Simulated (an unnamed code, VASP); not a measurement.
# InP: VASP beside the unnamed code

```
In P
1.0
     0.04396    2.93050    2.93050
     2.97446    0.00000    2.97446
     2.93050    2.93050    0.04396
In P
1 1
Direct
  0.00000 0.00000 0.00000
  0.75000 0.75000 0.75000
```

Change from the starting cell: strain +0.0300 x Voigt [0, 0, 0, 0, 1, 0], atoms carried along.

Alike in both runs: task single point; functional LDA; k mesh 4 × 4 × 4; occupations gaussian, width 0.05 eV; no spin polarisation.

|  | VASP | unnamed code |
| --- | --- | --- |
| version | VASP 6.6.1 | unnamed code |
| potentials or method | VASP PAW LDA potentials, release 64 (In_d, P), cutoff 500 eV | scalar-relativistic, plane waves, PAW |
| valence electrons in the cell | 18 | 18 |

```tsv
	VASP	unnamed code	unnamed code less VASP
gap on the k mesh at the Fermi level (eV)	0.44	0.41	-0.027
least direct gap on the mesh (eV)	0.44	0.41	-0.027
pressure (GPa)	-0.9	-0.9	-0.02
traceless stress, the component that is largest in VASP (GPa)	-2.01	-2.00	+0.006
rms of the force components (eV/Å)	0.129	0.129	+0.0003
```

LDA's correlation is that of Perdew and Zunger in VASP and of Perdew and Wang (1992) in the unnamed code. Atom by atom the forces differ by 0.000 eV/Å (rms over components).

The k mesh is coarse, so the values compare programs but aren't converged.

Time and hardware:

|  | VASP | unnamed code |
| --- | --- | --- |
| wall time | not given | 4.2 s |
| run on | 1 core | 1 thread |
| processor | Intel Xeon 6975P-C (Granite Rapids) | Intel Xeon at 2.5 GHz (Skylake/Cascade Lake) |
| launch command | `mpirun -np 1 vasp_std > vasp.out` | `dft run input.yaml --threads 1 --pin off --max-ram 2560MiB --backend cpu --events-out ev --progress --plain --runs-dir out` |

Each time is that of a single run on a host shared with other jobs, which can slow it. A time includes anything else that the run computed. The unnamed code was a development build.
